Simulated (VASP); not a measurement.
Here is a VASP 6.6.1 calculation.

The input INCAR:

```
PREC = Accurate
ENCUT = 400
EDIFF = 1E-6
ISMEAR = 0
SIGMA = 0.02
LREAL = F
LASPH = T
NELM = 120
ALGO = Normal
ISIF = 2
LWAVE = F
LCHARG = F
LDIPOL = T
IDIPOL = 3
DIPOL = 0.5 0.5 0.500
GGA = PE
IVDW = 12
NBANDS = 19
GGA_COMPAT = F
NELMDL = -8
```

File KPOINTS:

```
Automatic mesh
0
Gamma
  9 9 1
```

POSCAR

```
ZrSe2
1.0
    3.6642233630      0.0000000000      0.0000000000
   -1.8321116815      3.1733105175      0.0000000000
    0.0000000000      0.0000000000     32.0000000000
Zr Se
1 2
Direct
    0.0000000000      0.0000000000      0.5000000000
    0.3333333333      0.6666666667      0.5529067026
    0.3333333333      0.6666666667      0.4470932974
```

Potentials or basis: VASP PAW PBE potentials, release 64 (Zr_sv, Se).

Launch:

```sh
$ cat potpaw_PBE.64/Zr_sv/POTCAR potpaw_PBE.64/Se/POTCAR > POTCAR
$ mpirun -np 1 vasp_std > vasp.out
```

(1) What does it give for the dispersion energy per atom?

(2) What does it give for the band gap on the k mesh?

(3) What does it give for the largest force?

## Answers

(1) -0.280 eV.

(2) 0.81 eV, indirect (least direct gap 1.14 eV).

(3) 0.019 eV/Å.

Time and hardware: the PBE+D3(BJ) single point behind this (3 atoms in its input) took 47 s of wall time on one MPI rank of Intel Xeon 6975P-C (Granite Rapids). The host was shared with other jobs, which can slow a run.
